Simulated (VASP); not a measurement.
# Mg2O (P-4m2) in VASP: single point with PBE

Aim: the single point of Mg2O with PBE.

Everything below comes from runs of VASP 6.6.1. Logs are shortened: lines on timing, memory, paths and dates and some standing lists are left out, and cuts for length are marked.

## 1. The cell of the first run

It takes space group P-4m2 (No. 115, tetragonal). The conventional cell has a = 3.186 Å, b = 3.186 Å, c = 4.860 Å, α = 90.00°, β = 90.00°, γ = 90.00°. Mg (site symmetry 2mm) has 2 O at 2.00 Å within 2.7 Å. Within 2.7 Å of O (site symmetry -4m2) lie 4 Mg at 2.00 Å.

The cell was generated, and may not be a known phase.

## 2. Single point, PBE, collinear spin, ferromagnetic start

Input file INCAR:

```
SYSTEM = Mg2O
ALGO     = Normal         ! electronic algorithm
EDIFF    = 1E-6           ! SCF threshold, eV
ENCUT    = 600            ! plane-wave cutoff, eV
GGA      = PE             ! functional
GGA_COMPAT= .False.      
ISIF     = 2              ! what is computed and relaxed
ISMEAR   = 0              ! smearing method
ISPIN    = 2              ! spin polarisation
LASPH    = .True.         ! aspherical terms in the spheres
LCHARG   = .False.        ! write CHGCAR
LORBIT   = 11             ! projections on sites
LREAL    = .False.        ! projectors in reciprocal space
LWAVE    = .False.        ! write WAVECAR
MAGMOM   = 0 0 1          ! initial moments
NBANDS   = 16             ! bands
NELM     = 200            ! most SCF steps
PREC     = Accurate       ! precision mode
SIGMA    = 0.1            ! smearing width, eV
```

Input file KPOINTS:

```
k-points
0
Gamma
  6 6 4
  0 0 0
```

Input file POSCAR:

```
Mg2O
1.0
    3.1855493655      0.0000000000      0.0000000000
    0.0000000000      3.1855493655      0.0000000000
    0.0000000000      0.0000000000      4.8602841281
Mg O
2 1
Direct
    0.0000000000      0.5000000000      0.2495518894
    0.5000000000      0.0000000000      0.7504481106
    0.5000000000      0.5000000000      0.5000000000
```

Potentials or basis: VASP PAW PBE potentials, release 64 (Mg, O).

On the command line:

```
cat potpaw_PBE.64/Mg/POTCAR potpaw_PBE.64/O/POTCAR > POTCAR
mpirun -np 1 vasp_std > vasp.out
```

OUTCAR:

```text
SYSTEM = Mg2O
   EDIFF = 1E-6
   ENCUT = 600
   GGA = PE
   ISIF = 2
   ISMEAR = 0
   ISPIN = 2
   LASPH = .True.
   LORBIT = 11
   LREAL = .False.
   NELM = 200
   PREC = Accurate

 ion  position               nearest neighbor table
   1  0.000  0.500  0.250-   3 2.00   3 2.00   2 3.31   2 3.31   2 3.31   2 3.31   2 3.32   2 3.32
                             2 3.32   2 3.32
   2  0.500  0.000  0.750-   3 2.00   3 2.00   1 3.31   1 3.31   1 3.31   1 3.31   1 3.32   1 3.32
                             1 3.32   1 3.32
   3  0.500  0.500  0.500-   1 2.00   2 2.00   2 2.00   1 2.00

  LATTYP: Found a simple tetragonal cell.
 ALAT       =     3.1855493655
 C/A-ratio  =     1.5257287113

  Lattice vectors:

 A1 = (   3.1855493655,   0.0000000000,   0.0000000000)
 A2 = (   0.0000000000,   3.1855493655,   0.0000000000)
 A3 = (   0.0000000000,   0.0000000000,   4.8602841281)

Analysis of symmetry for initial positions (statically):
=====================================================================
 Subroutine PRICEL returns:
 Original cell was already a primitive cell.

 Routine SETGRP: Setting up the symmetry group for a
 simple tetragonal supercell.

 Subroutine GETGRP returns: Found  8 space group operations
 (whereof  8 operations were pure point group operations)
 out of a pool of 16 trial point group operations.

The static configuration has the point symmetry D_2d.

Analysis of symmetry for dynamics (positions and initial velocities):
=====================================================================
 Subroutine PRICEL returns:
 Original cell was already a primitive cell.

 Routine SETGRP: Setting up the symmetry group for a
 simple tetragonal supercell.

 Subroutine GETGRP returns: Found  8 space group operations
 (whereof  8 operations were pure point group operations)
 out of a pool of 16 trial point group operations.

The dynamic configuration has the point symmetry D_2d.

Analysis of structural, dynamic, and magnetic symmetry:
=====================================================================
 Subroutine PRICEL returns:
 Original cell was already a primitive cell.

 Routine SETGRP: Setting up the symmetry group for a
 simple tetragonal supercell.

 Subroutine GETGRP returns: Found  8 space group operations
 (whereof  8 operations were pure point group operations)
 out of a pool of 16 trial point group operations.

The overall configuration has the point symmetry D_2d.

 Subroutine INISYM returns: Found  8 space group operations
 (whereof  8 operations are pure point group operations),
 and found     1 'primitive' translations

----------------------------------------------------------------------------------------

                                     Primitive cell

  volume of cell :      49.3208

  direct lattice vectors                    reciprocal lattice vectors
     3.185549366  0.000000000  0.000000000     0.313917596  0.000000000  0.000000000
     0.000000000  3.185549366  0.000000000     0.000000000  0.313917596  0.000000000
     0.000000000  0.000000000  4.860284128     0.000000000  0.000000000  0.205749288

  length of vectors
     3.185549366  3.185549366  4.860284128     0.313917596  0.313917596  0.205749288

  position of ions in fractional coordinates (direct lattice)
     0.000000000  0.500000000  0.249551889
     0.500000000  0.000000000  0.750448111
     0.500000000  0.500000000  0.500000000

  ion indices of the primitive-cell ions
   primitive index   ion index
                 1           1
                 2           2
                 3           3

----------------------------------------------------------------------------------------

 KPOINTS: k-points

Automatic generation of k-mesh.
 Grid dimensions read from file:
 generate k-points for:    6    6    4

 Generating k-lattice:

  Cartesian coordinates                     Fractional coordinates (reciprocal lattice)
     0.052319599  0.000000000  0.000000000     0.166666667  0.000000000  0.000000000
     0.000000000  0.052319599  0.000000000     0.000000000  0.166666667  0.000000000
     0.000000000  0.000000000  0.051437322     0.000000000  0.000000000  0.250000000

  Length of vectors
     0.052319599  0.052319599  0.051437322

  Shift w.r.t. Gamma in fractional coordinates (k-lattice)
     0.000000000  0.000000000  0.000000000

 Subroutine IBZKPT returns following result:
 ===========================================

 Found     30 irreducible k-points:

 Following reciprocal coordinates:
            Coordinates               Weight
  0.000000  0.000000  0.000000      1.000000
  0.166667  0.000000  0.000000      4.000000
  0.333333  0.000000  0.000000      4.000000
  0.500000  0.000000  0.000000      2.000000
  0.166667  0.166667  0.000000      4.000000
  0.333333  0.166667  0.000000      8.000000
[... 16 lines left out ...]
  0.333333  0.000000  0.500000      4.000000
  0.500000  0.000000  0.500000      2.000000
 [... further k-points ...]
   k-points           NKPTS =     30   k-points in BZ     NKDIM =     30   number of bands    NBANDS=     16
   number of dos      NEDOS =    301   number of ions     NIONS =      3
   total plane-waves  NPLWV =  31360
   dimension x,y,z NGX =    28 NGY =   28 NGZ =   40
   dimension x,y,z NGXF=    56 NGYF=   56 NGZF=   80
   ions per type =               2   1
   NGX,Y,Z   is equivalent  to a cutoff of  14.61, 14.61, 13.68 a.u.
   NGXF,Y,Z  is equivalent  to a cutoff of  29.23, 29.23, 27.36 a.u.
 SYSTEM =  Mg2O
   PREC   = accura    normal or accurate (medium, high low for compatibility)
   ISTART =      0    job   : 0-new  1-cont  2-samecut
   ICHARG =      2    charge: 1-file 2-atom 10-const
   ISPIN  =      2    spin polarized calculation?
   LNONCOLLINEAR =      F non collinear calculations
   LSORBIT =      F    spin-orbit coupling
   LASPH  =      T    aspherical Exc in radial PAW
   ENCUT  =  600.0 eV  44.10 Ry    6.64 a.u.   6.36  6.36  9.71*2*pi/ulx,y,z
   NELM   =    200;   NELMIN=  2; NELMDL= -5     # of ELM steps
   EDIFF  = 0.1E-05   stopping-criterion for ELM
   LREAL  =      F    real-space projection
   EDIFFG = 0.1E-04   stopping-criterion for IOM
   NSW    =      0    number of steps for IOM
   IBRION =     -1    ionic relax: 0-MD 1-quasi-New 2-CG
   NFREE  =      0    steps in history (QN), initial steepest desc. (CG)
   ISIF   =      2    stress and relaxation
   ISYM   =      2    0-nonsym 1-usesym 2-fastsym
   POTIM  = 0.5000    time-step for ionic-motion
   TEBEG  =    0.0;   TEEND  =   0.0 temperature during run
   PSTRESS=    0.0 pullay stress
   NELECT =      10.0000    total number of electrons
   NUPDOWN=      -1.0000    fix difference up-down
   EMIN   =  10.00;   EMAX   =-10.00  energy-range for DOS
   EFERMI =   0.00;   METHOD = LEGACY
   ISMEAR =     0;   SIGMA  =   0.10  broadening in eV -4-tet -1-fermi 0-gaus
   EFERMI_NEDOS =   21; number of points for ismear=-14 and -15
   IALGO  =     38    algorithm
   IMIX   =      4    mixing-type and parameters
     AMIX     =   0.40;   BMIX     =  1.00
     AMIX_MAG =   1.60;   BMIX_MAG =  1.00
  volume/ion in A,a.u.               =      16.44       110.94
  Fermi-wavevector in a.u.,A,eV,Ry     =   0.961756  1.817455 12.585033  0.924974
  Thomas-Fermi vector in A             =   2.091155
   LORBIT       =     11    0 simple, 1 ext, 2 COOP (PROOUT), +10 PAW based schemes
   GGA     = PE    functional components
   LHFCALC =     F    Hartree Fock is set to
   AEXX    =    0.0000 exact exchange contribution
   IVDW    =     0    specifies the selected vdW correction
   LEPSILON=     F    determine dielectric tensor
   LRPA    =     F    only Hartree local field effects (RPA)
 spin polarized calculation
 Gauss-broadening in eV      SIGMA  =   0.10
  energy-cutoff  :      600.00
  volume of cell :       49.32
 maximum number of plane-waves:      1680
 NGX is ok and might be reduce to    28

 number of electron      10.0000000 magnetization       1.0000000

 number of electron       9.9999996 magnetization       0.0053965

 Free energy of the ion-electron system (eV)
  ---------------------------------------------------
  ext. energy  EPLUGINS =         0.00000000
  ---------------------------------------------------
  free energy    TOTEN  =       -12.51045448 eV

  energy without entropy =      -12.50432821  energy(sigma->0) =      -12.50739134

 E-fermi :   3.2774     XC(G=0):  -8.9533

 val. band max:        3.2702992802   @ k =   0.5000   0.3333   0.2500
 cond. band min:       3.3383932238   @ k =   0.5000   0.5000   0.0000
 fundamental gap:      0.0680939436
 Fermi energy:         3.2774319797

 spin component 1

 k-point     1 :       0.0000    0.0000    0.0000
  band No.  band energies     occupation
      1     -15.7963      1.00000
      2      -2.1031      1.00000
      3      -1.4684      1.00000
      4      -0.5819      1.00000
      5      -0.5819      1.00000
      6       5.2803      0.00000
[... 8 lines left out ...]
     15      17.4941      0.00000
     16      18.5238      0.00000
[... 419 lines left out ...]
 k-point    24 :       0.5000    0.0000    0.5000
  band No.  band energies     occupation
      1     -15.5137      1.00000
      2      -2.8297      1.00000
      3      -1.9683      1.00000
      4      -0.3571      1.00000
      5       1.7999      1.00000
      6       3.9765      0.00000
[... 8 lines left out ...]
     15      16.8345      0.00000
     16      17.1550      0.00000

 [... further k-points ...]

 spin component 2

 k-point     1 :       0.0000    0.0000    0.0000
  band No.  band energies     occupation
      1     -15.7960      1.00000
      2      -2.1027      1.00000
      3      -1.4634      1.00000
      4      -0.5814      1.00000
      5      -0.5814      1.00000
      6       5.2854      0.00000
[... 8 lines left out ...]
     15      17.4978      0.00000
     16      18.5268      0.00000
[... 419 lines left out ...]
 k-point    24 :       0.5000    0.0000    0.5000
  band No.  band energies     occupation
      1     -15.5135      1.00000
      2      -2.8282      1.00000
      3      -1.9684      1.00000
      4      -0.3567      1.00000
      5       1.8080      1.00000
      6       3.9771      0.00000
[... 8 lines left out ...]
     15      16.8403      0.00000
     16      17.1555      0.00000

 [... further k-points ...]
[... 5 lines left out ...]
  --------------------------------------------------------------------------------------
  -------------------------------------------------------------------------------------
  Total        0.0795500      0.0795500     -0.0607769      0.0000000     -0.0000000      0.0000000
  in kB        2.5841663      2.5841663     -1.9743263      0.0000000     -0.0000000      0.0000000
  external PRESSURE =       1.0646688 kB  Pullay stress =       0.0000000 kB

 VOLUME and BASIS-vectors are now :
 -----------------------------------------------------------------------------
  energy-cutoff  :      600.00
  volume of cell :       49.32
      direct lattice vectors                 reciprocal lattice vectors
     3.185549366  0.000000000  0.000000000     0.313917596  0.000000000  0.000000000
     0.000000000  3.185549366  0.000000000     0.000000000  0.313917596  0.000000000
     0.000000000  0.000000000  4.860284128     0.000000000  0.000000000  0.205749288

 POSITION                                       TOTAL-FORCE (eV/Angst)
 -----------------------------------------------------------------------------------
      0.00000      1.59277      1.21289         0.000000      0.000000     -0.193514
      1.59277      0.00000      3.64739        -0.000000      0.000000      0.193514
      1.59277      1.59277      2.43014         0.000000     -0.000000      0.000000
 -----------------------------------------------------------------------------------
    total drift:                                0.000000      0.000000      0.000000

  FREE ENERGIE OF THE ION-ELECTRON SYSTEM (eV)
  ---------------------------------------------------
  free  energy   TOTEN  =       -12.5104544796 eV

  energy  without entropy=      -12.5043282089  energy(sigma->0) =      -12.50739134

 total charge

# of ion       s       p       d       tot
------------------------------------------
    1        0.183   0.149   0.041   0.373
    2        0.183   0.149   0.041   0.373
    3        1.555   3.502   0.000   5.057
--------------------------------------------------
tot          1.920   3.801   0.082   5.803

 magnetization (x)

# of ion       s       p       d       tot
------------------------------------------
    1        0.000   0.000   0.000   0.000
    2        0.000   0.000   0.000   0.000
    3        0.000   0.000   0.000   0.000
--------------------------------------------------
tot          0.000   0.001   0.000   0.001
```

It took 72 s on 1 thread of Intel Xeon (Emerald Rapids), shared host; peak memory 0.22 GiB.

Results:

| Property | Result |
| --- | --- |
| Free energy | -12.5105 eV |
| Pressure | 0.1 GPa |
| Largest force | 0.194 eV/Å |
| Band gap on the k mesh | zero (filled and empty bands overlap) |
| Net moment | 0.01 μB per cell |
| Valence electrons inside the program's atomic spheres | Mg 0.37; O 5.06 |

Forces on the atoms (eV/Å):
```
Mg   0.000  0.000 -0.194
Mg   0.000  0.000  0.194
O    0.000  0.000  0.000
```

Stress tensor (GPa, compression positive):
```
 0.26  0.00  0.00
 0.00  0.26  0.00
 0.00  0.00 -0.20
```

Levels at points of the mesh, in eV from the Fermi level:
Spin up:
```csv
k point,band 3,band 4,band 5,band 6,band 7,band 8
"(0.00, 0.00, 0.00)",-4.75,-3.86,-3.86,2.00,3.42,8.91
"(0.50, 0.00, 0.00)",-4.79,-3.64,-0.80,-0.71,3.55,5.77
"(0.50, 0.50, 0.00)",-5.34,-4.42,0.06,2.44,3.25,3.25
"(0.00, 0.00, 0.50)",-3.85,-3.85,-2.13,-0.77,7.04,7.69
"(0.50, 0.00, 0.50)",-5.25,-3.63,-1.48,0.70,3.07,4.94
"(0.50, 0.50, 0.50)",-5.27,-4.63,1.50,1.51,2.67,2.67
```
Spin down:
```
           k point  band 3  band 4  band 5  band 6  band 7  band 8
(0.00, 0.00, 0.00)   -4.74   -3.86   -3.86    2.01    3.42    8.92
(0.50, 0.00, 0.00)   -4.79   -3.64   -0.80   -0.70    3.56    5.78
(0.50, 0.50, 0.00)   -5.34   -4.42    0.07    2.44    3.26    3.26
(0.00, 0.00, 0.50)   -3.85   -3.85   -2.12   -0.77    7.04    7.70
(0.50, 0.00, 0.50)   -5.25   -3.63   -1.47    0.70    3.08    4.94
(0.50, 0.50, 0.50)   -5.27   -4.63    1.50    1.52    2.67    2.67
```

The gap in the log of VASP goes by the Fermi energy; the results here count the filled bands.